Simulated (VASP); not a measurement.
Runs of VASP 6.6.1 on LaTl3. The structure is that of space group Pm-3m (No. 221), or close to it. The cells are those of the table. 

| task | cell | gap on the mesh (eV) | pressure (GPa) |
| --- | --- | --- | --- |
| single point | a = 4.893 Å, 4 atoms | none | -2.9 |
| electric field gradients | a = 4.734 Å, 4 atoms | none | 2.1 |
| single point | a = 4.734 Å, 4 atoms | none | 2.1 |
| single point | a = 4.831 Å, 4 atoms | none | -1.3 |
| single point | a = 4.783 Å, 4 atoms | none | (a) |

Alike in all rows: level PBEsol; potentials or basis VASP PAW PBE potentials, release 64 (La, Tl_d); no spin polarisation; k mesh 8 × 8 × 8; cutoff (eV) 520; smearing fermi-dirac 0.05 eV.

Problem. Fill in the values left out.

Solution. (a) 0.3.

Caveats: the PAW data sets were made with another functional, which shifts forces and pressure a little; spin-orbit coupling is left out, which moves the levels of the heavy elements.

A k mesh can miss the band edges, and the runs leave out spin-orbit coupling on La, Tl.

A gap of «none» marks levels without a gap at the run's occupations.

Cost: 5 timed runs behind this (inputs of 4 atoms) took 1.9 to 2.2 min of wall time each (median 2 min), on one MPI rank of Intel Xeon 8481C. Launch command: `mpirun -np 1 vasp_std > vasp.out`. The hosts were shared, so the times are rough.
